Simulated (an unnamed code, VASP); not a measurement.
TiB: VASP beside the unnamed code

INCAR

```
SYSTEM = TiB
  PREC = Accurate
  ENCUT = 520
  EDIFF = 1E-6
  ISMEAR = 0
  SIGMA = 0.15
  LREAL = .FALSE.
  LASPH = .TRUE.
  NELM = 60
  ALGO = Normal
  ISIF = 2
  LWAVE = .FALSE.
  LCHARG = .FALSE.
  NBANDS = 14
```

Contents of KPOINTS:

```
Automatic mesh
0
G
  20 20 20
  0 0 0
```

Contents of POSCAR:

```
TiB
1.0
    0.0000000000      2.1010000000      2.2270600000
    2.1010000000      0.0000000000      2.2270600000
    2.1010000000      2.1010000000      0.0000000000
Ti B
1 1
Direct
    0.7500000000      0.7500000000      0.7500000000
    0.0000000000      0.0000000000      0.0000000000
```

Input for the unnamed code:

```yaml
crystal:
  lattice:
    - [0.0, 2.101, 2.22706]
    - [2.101, 0.0, 2.22706]
    - [2.101, 2.101, 0.0]
  atoms:
    - { symbol: Ti, position: [0.75, 0.75, 0.75] }
    - { symbol: B, position: [0.0, 0.0, 0.0] }
basis:
  ecutwfc: 420
kpoints:
  mp_grid: { grid: [20, 20, 20] }
hamiltonian:
  xc: lda
scf:
  occupations: { method: gaussian, width: 0.15 }
output:
  forces: true
  stress: true
  eigenvalues: true
```

Change from the starting cell: strain +0.0600 x Voigt [0, 0, 1, 0, 0, 0], atoms carried along.

Alike in both runs: task single point; functional LDA; k mesh 20 × 20 × 20; occupations gaussian, width 0.15 eV; no spin polarisation.

```csv
,VASP,unnamed code
version,VASP 6.6.1,unnamed code
potentials or method,"VASP PAW LDA potentials, release 64 (Ti_sv, B)","scalar-relativistic, plane waves, PAW"
plane-wave cutoff (eV),520,420
valence electrons in the cell,15,15
```

|  | VASP | unnamed code | unnamed code less VASP |
| --- | --- | --- | --- |
| gap on the k mesh at the Fermi level (eV) | none | none | - |
| pressure (GPa) | 82.7 | 82.4 | -0.34 |
| traceless stress, the component that is largest in VASP (GPa) | 5.70 | 5.71 | +0.008 |

LDA's correlation is that of Perdew and Zunger in VASP and of Perdew and Wang (1992) in the unnamed code. A gap of «none» marks a metal or a gap that the smearing closes. Both programs put the cell under a high pressure, so it lies far from rest at this level.

Noted on VASP's run: the cell as given lies far from equilibrium.
